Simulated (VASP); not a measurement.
# Ta3HC4 in VASP: a series of runs

The runs below take Ta3HC4 through relaxation of the atoms, with PBEsol.

All numbers are computed with VASP 6.6.1; they aren't measurements. Logs are shortened: lines on timing, memory, paths and dates and some standing lists are left out, and cuts for length are marked.

**1. The cell of the first run**

The cell holds a slab with vacuum, 8 atoms: a = 3.139 Å, b = 3.139 Å, c = 26.690 Å, α = 90.00°, β = 90.00°, γ = 120.00°.

**2. Relaxation of the atoms, PBEsol**

Input file INCAR:

```
SYSTEM = Ta3HC4
PREC = Accurate
ENCUT = 520
EDIFF = 1E-7
ISMEAR = 0
SIGMA = 0.1
LREAL = .FALSE.
LASPH = .TRUE.
NELM = 120
ALGO = Normal
ISIF = 2
LWAVE = .FALSE.
LCHARG = .FALSE.
LDIPOL = .TRUE.
IDIPOL = 3
DIPOL = 0.5 0.5 0.484
GGA = PS
IBRION = 2
NSW = 45
EDIFFG = -0.02
GGA_COMPAT = .FALSE.
NELMIN = 4
NELMDL = -8
```

Input file KPOINTS:

```
Automatic mesh
0
G
  9 9 1
  0 0 0
```

Input file POSCAR:

```
Ta3HC4
1.0
    3.1393032007      0.0000000000      0.0000000000
   -1.5696516004      2.7187163220      0.0000000000
    0.0000000000      0.0000000000     26.6896909897
C Ta H
4 3 1
Selective dynamics
Direct
    0.3333333333      0.6666666667      0.3184750248  F F F
    0.0000000000      0.0000000000      0.4145132416  F F F
    0.6666666667      0.3333333333      0.5091007454  F F F
    0.3333333333      0.6666666667      0.5999630287  F F F
    0.6666666667      0.3333333333      0.3664941332  F F F
    0.3333333333      0.6666666667      0.4634286877  F F F
    0.0000000000      0.0000000000      0.5625887733  F F F
    0.3333333333      0.6666666667      0.6404280906  F F T
```

Potentials or basis: VASP PAW PBE potentials, release 64 (C, Ta_pv, H).

Run with:

```sh
$ cat potpaw_PBE.64/C/POTCAR potpaw_PBE.64/Ta_pv/POTCAR potpaw_PBE.64/H/POTCAR > POTCAR
$ mpirun -np 1 vasp_std > vasp.out
```

OUTCAR:

```text
SYSTEM = Ta3HC4
   PREC = Accurate
   ENCUT = 520
   EDIFF = 1E-7
   ISMEAR = 0
   LREAL = .FALSE.
   LASPH = .TRUE.
   NELM = 120
   ISIF = 2
   GGA = PS
   IBRION = 2
   NSW = 45
   EDIFFG = -0.02
   NELMIN = 4
   NELMDL = -8

 ion  position               nearest neighbor table
   1  0.333  0.667  0.318-   5 2.22   5 2.22   5 2.22
   2  0.000  0.000  0.415-   5 2.22   5 2.22   5 2.22   6 2.23   6 2.23   6 2.23
   3  0.667  0.333  0.509-   6 2.18   6 2.18   6 2.18   7 2.31   7 2.31   7 2.31
   4  0.333  0.667  0.600-   8 1.08   7 2.07   7 2.07   7 2.07
   5  0.667  0.333  0.366-   1 2.22   1 2.22   2 2.22   2 2.22   2 2.22   1 2.22   6 3.16   6 3.16
                             6 3.16
   6  0.333  0.667  0.463-   3 2.18   3 2.18   3 2.18   2 2.23   2 2.23   2 2.23   5 3.16   5 3.16
                             5 3.16   7 3.21   7 3.21   7 3.21
   7  0.000  0.000  0.563-   4 2.07   4 2.07   4 2.07   3 2.31   3 2.31   3 2.31   6 3.21   6 3.21
                             6 3.21
   8  0.333  0.667  0.640-   4 1.08

  LATTYP: Found a hexagonal cell.
 ALAT       =     3.1393032007
 C/A-ratio  =     8.5017882260

  Lattice vectors:

 A1 = (   3.1393032007,   0.0000000000,   0.0000000000)
 A2 = (  -1.5696516004,   2.7187163220,   0.0000000000)
 A3 = (   0.0000000000,   0.0000000000,  26.6896909897)

Analysis of symmetry for initial positions (statically):
=====================================================================
 Subroutine PRICEL returns:
 Original cell was already a primitive cell.

 Routine SETGRP: Setting up the symmetry group for a
 hexagonal supercell.

 Subroutine GETGRP returns: Found  6 space group operations
 (whereof  6 operations were pure point group operations)
 out of a pool of 24 trial point group operations.

The static configuration has the point symmetry C_3v.

Analysis of symmetry for dynamics (positions and initial velocities):
=====================================================================
 Subroutine PRICEL returns:
 Original cell was already a primitive cell.

 Routine SETGRP: Setting up the symmetry group for a
 hexagonal supercell.

 Subroutine GETGRP returns: Found  6 space group operations
 (whereof  6 operations were pure point group operations)
 out of a pool of 24 trial point group operations.

The dynamic configuration has the point symmetry C_3v.

Analysis of constrained symmetry for selective dynamics:
=====================================================================
 Subroutine PRICEL returns:
 Original cell was already a primitive cell.

 Routine SETGRP: Setting up the symmetry group for a
 hexagonal supercell.

 Subroutine GETGRP returns: Found  6 space group operations
 (whereof  6 operations were pure point group operations)
 out of a pool of 24 trial point group operations.

The constrained configuration has the point symmetry C_3v.

 Subroutine INISYM returns: Found  6 space group operations
 (whereof  6 operations are pure point group operations),
 and found     1 'primitive' translations

----------------------------------------------------------------------------------------

                                     Primitive cell

  volume of cell :     227.7932

  direct lattice vectors                    reciprocal lattice vectors
     3.139303201  0.000000000  0.000000000     0.318542025  0.183910324  0.000000000
    -1.569651600  2.718716322  0.000000000     0.000000000  0.367820648  0.000000000
     0.000000000  0.000000000 26.689690990     0.000000000  0.000000000  0.037467650

  length of vectors
     3.139303201  3.139303201 26.689690990     0.367820648  0.367820648  0.037467650

  position of ions in fractional coordinates (direct lattice)
     0.333333333  0.666666667  0.318475025
     0.000000000  0.000000000  0.414513242
     0.666666667  0.333333333  0.509100745
     0.333333333  0.666666667  0.599963029
     0.666666667  0.333333333  0.366494133
     0.333333333  0.666666667  0.463428688
     0.000000000  0.000000000  0.562588773
     0.333333333  0.666666667  0.640428091

  ion indices of the primitive-cell ions
   primitive index   ion index
                 1           1
                 2           2
                 3           3
                 4           4
                 5           5
                 6           6
                 7           7
                 8           8

----------------------------------------------------------------------------------------

 KPOINTS: Automatic mesh

Automatic generation of k-mesh.
 Grid dimensions read from file:
 generate k-points for:    9    9    1

 Generating k-lattice:

  Cartesian coordinates                     Fractional coordinates (reciprocal lattice)
     0.035393558  0.020434480  0.000000000     0.111111111  0.000000000  0.000000000
     0.000000000  0.040868961  0.000000000     0.000000000  0.111111111  0.000000000
     0.000000000  0.000000000  0.037467650     0.000000000  0.000000000  1.000000000

  Length of vectors
     0.040868961  0.040868961  0.037467650

  Shift w.r.t. Gamma in fractional coordinates (k-lattice)
     0.000000000  0.000000000  0.000000000

 Subroutine IBZKPT returns following result:
 ===========================================

 Found     12 irreducible k-points:

 Following reciprocal coordinates:
            Coordinates               Weight
  0.000000  0.000000  0.000000      1.000000
  0.111111  0.000000  0.000000      6.000000
  0.222222  0.000000  0.000000      6.000000
  0.333333  0.000000  0.000000      6.000000
  0.444444  0.000000  0.000000      6.000000
  0.111111  0.111111  0.000000      6.000000
  0.222222  0.111111  0.000000     12.000000
  0.333333  0.111111  0.000000     12.000000
  0.444444  0.111111  0.000000      6.000000
  0.222222  0.222222  0.000000      6.000000
  0.333333  0.222222  0.000000     12.000000
  0.333333  0.333333  0.000000      2.000000
   k-points           NKPTS =     12   k-points in BZ     NKDIM =     12   number of bands    NBANDS=     30
   number of dos      NEDOS =    301   number of ions     NIONS =      8
   total plane-waves  NPLWV = 115200
   dimension x,y,z NGX =    24 NGY =   24 NGZ =  200
   dimension x,y,z NGXF=    48 NGYF=   48 NGZF=  400
   ions per type =               4   3   1
   NGX,Y,Z   is equivalent  to a cutoff of  12.71, 12.71, 12.46 a.u.
   NGXF,Y,Z  is equivalent  to a cutoff of  25.42, 25.42, 24.92 a.u.
 SYSTEM =  Ta3HC4
   PREC   = accura    normal or accurate (medium, high low for compatibility)
   ISTART =      0    job   : 0-new  1-cont  2-samecut
   ICHARG =      2    charge: 1-file 2-atom 10-const
   ISPIN  =      1    spin polarized calculation?
   LNONCOLLINEAR =      F non collinear calculations
   LSORBIT =      F    spin-orbit coupling
   LASPH  =      T    aspherical Exc in radial PAW
   ENCUT  =  520.0 eV  38.22 Ry    6.18 a.u.   5.84  5.84 49.63*2*pi/ulx,y,z
   NELM   =    120;   NELMIN=  4; NELMDL= -8     # of ELM steps
   EDIFF  = 0.1E-06   stopping-criterion for ELM
   LREAL  =      F    real-space projection
   EDIFFG = -.2E-01   stopping-criterion for IOM
   NSW    =     45    number of steps for IOM
   IBRION =      2    ionic relax: 0-MD 1-quasi-New 2-CG
   NFREE  =      1    steps in history (QN), initial steepest desc. (CG)
   ISIF   =      2    stress and relaxation
   ISYM   =      2    0-nonsym 1-usesym 2-fastsym
   POTIM  = 0.5000    time-step for ionic-motion
   TEBEG  =    0.0;   TEEND  =   0.0 temperature during run
   PSTRESS=    0.0 pullay stress
   NELECT =      50.0000    total number of electrons
   NUPDOWN=      -1.0000    fix difference up-down
   EMIN   =  10.00;   EMAX   =-10.00  energy-range for DOS
   EFERMI =   0.00;   METHOD = LEGACY
   ISMEAR =     0;   SIGMA  =   0.10  broadening in eV -4-tet -1-fermi 0-gaus
   EFERMI_NEDOS =   21; number of points for ismear=-14 and -15
   IALGO  =     38    algorithm
   IMIX   =      4    mixing-type and parameters
     AMIX     =   0.40;   BMIX     =  1.00
     AMIX_MAG =   1.60;   BMIX_MAG =  1.00
  volume/ion in A,a.u.               =      28.47       192.15
  Fermi-wavevector in a.u.,A,eV,Ry     =   0.987532  1.866165 13.268671  0.975220
  Thomas-Fermi vector in A             =   2.118993
   LORBIT       =      0    0 simple, 1 ext, 2 COOP (PROOUT), +10 PAW based schemes
   GGA     = PS    functional components
   LHFCALC =     F    Hartree Fock is set to
   AEXX    =    0.0000 exact exchange contribution
   IVDW    =     0    specifies the selected vdW correction
   LEPSILON=     F    determine dielectric tensor
   LRPA    =     F    only Hartree local field effects (RPA)
 conjugate gradient relaxation of ions
 non-spin polarized calculation
 Gauss-broadening in eV      SIGMA  =   0.10
  energy-cutoff  :      520.00
  volume of cell :      227.79
 maximum number of plane-waves:      6174
 NGX is ok and might be reduce to    24

 dipolmoment           0.000000      0.000000      0.437720 electrons x Angstroem

--------------------------------------- Ionic step        1  -------------------------------------------

 number of electron      49.9999997 magnetization

 Free energy of the ion-electron system (eV)
  ---------------------------------------------------
  ext. energy  EPLUGINS =         0.00000000
  ---------------------------------------------------
  free energy    TOTEN  =       -78.24264765 eV

  energy without entropy =      -78.22702467  energy(sigma->0) =      -78.23483616

------------------------ aborting loop because EDIFF is reached ----------------------------------------

  FORCE on cell =-STRESS in cart. coord.  units (eV):
  Direction    XX          YY          ZZ          XY          YZ          ZX
  --------------------------------------------------------------------------------------
  -------------------------------------------------------------------------------------
  Total        1.8810171      1.8810171     -0.8611433     -0.0000000      0.0000000      0.0000000
  in kB       13.2300847     13.2300847     -6.0568289     -0.0000000      0.0000000      0.0000000
  external PRESSURE =       6.8011135 kB  Pullay stress =       0.0000000 kB
[... 71 lines left out ...]
--------------------------------------- Ionic step        3  -------------------------------------------

 number of electron      49.9999998 magnetization

 dipolmoment           0.000000      0.000000     -0.142899 electrons x Angstroem

 Free energy of the ion-electron system (eV)
  ---------------------------------------------------
  ext. energy  EPLUGINS =         0.00000000
  ---------------------------------------------------
  free energy    TOTEN  =       -78.25364946 eV

  energy without entropy =      -78.23785401  energy(sigma->0) =      -78.24575173

 E-fermi :  -1.0358     XC(G=0):  -5.0708

 val. band max:       -1.0766244215   @ k =   0.4444   0.1111   0.0000
 cond. band min:      -1.0275028132   @ k =   0.0000   0.0000   0.0000
 fundamental gap:      0.0491216084
 Fermi energy:        -1.0358034529

 k-point     1 :       0.0000    0.0000    0.0000
  band No.  band energies     occupation
      1     -36.3167      2.00000
      2     -35.9201      2.00000
      3     -35.8984      2.00000
      4     -35.8984      2.00000
      5     -35.5996      2.00000
      6     -35.5996      2.00000
[... 385 lines left out ...]
     29       1.3779      0.00000
     30       1.9982      0.00000

------------------------ aborting loop because EDIFF is reached ----------------------------------------

 vacuum level on the upper side and lower side of the slab       (xc-potential included)        -1.493         1.477

  FORCE on cell =-STRESS in cart. coord.  units (eV):
  Direction    XX          YY          ZZ          XY          YZ          ZX
  --------------------------------------------------------------------------------------
  -------------------------------------------------------------------------------------
  Total        1.8924610      1.8924610     -1.8220073     -0.0000000      0.0000000      0.0000000
  in kB       13.3105748     13.3105748    -12.8150407     -0.0000000      0.0000000      0.0000000
  external PRESSURE =       4.6020363 kB  Pullay stress =       0.0000000 kB
[... 23 lines left out ...]
  FREE ENERGIE OF THE ION-ELECTRON SYSTEM (eV)
  ---------------------------------------------------
  free  energy   TOTEN  =       -78.2536494575 eV

  energy  without entropy=      -78.2378540075  energy(sigma->0) =      -78.24575173

 reached required accuracy - stopping structural energy minimisation

 vacuum level on the upper side and lower side of the slab         2.688         5.719
```

Wall time 3.8 min (1 thread of Oxide Virtual Turin-like, shared host); peak memory 0.35 GiB.

Results:

```yaml
Free_energy: -78.2536 eV
Energy_gained_by_relaxing: 1.4 meV/atom
Ionic_steps: 3
Band_gap_on_the_k_mesh: zero (bands 25 and 26 overlap by 0.11 eV)
```

The path:
```csv
step,energy change (eV),largest force on free atoms (eV/Å),pressure (GPa)
1,0.0000,0.8621,0.68
2,-0.0075,0.4500,0.34
3,-0.0110,0.0006,0.46
```

Final structure:
```cif
data_structure
_symmetry_space_group_name_H-M 'P 1'
_symmetry_Int_Tables_number 1
_cell_length_a 3.1393
_cell_length_b 3.1393
_cell_length_c 26.6897
_cell_angle_alpha 90.000
_cell_angle_beta 90.000
_cell_angle_gamma 120.000
_cell_volume 227.79
loop_
_atom_site_label
_atom_site_type_symbol
_atom_site_fract_x
_atom_site_fract_y
_atom_site_fract_z
_atom_site_occupancy
C1 C 0.33333 0.66667 0.31848 1
C2 C 0.00000 0.00000 0.41451 1
C3 C 0.66667 0.33333 0.50910 1
C4 C 0.33333 0.66667 0.59996 1
Ta1 Ta 0.66667 0.33333 0.36649 1
Ta2 Ta 0.33333 0.66667 0.46343 1
Ta3 Ta 0.00000 0.00000 0.56259 1
H1 H 0.33333 0.66667 0.64141 1
```

Caveat: the PAW data sets were made with another functional, which shifts forces and pressure a little; spin-orbit coupling is left out, which moves the levels of the heavy elements.

[end of part 1 of 2]

The gap in the log of VASP goes by the Fermi energy; the results here count the filled bands.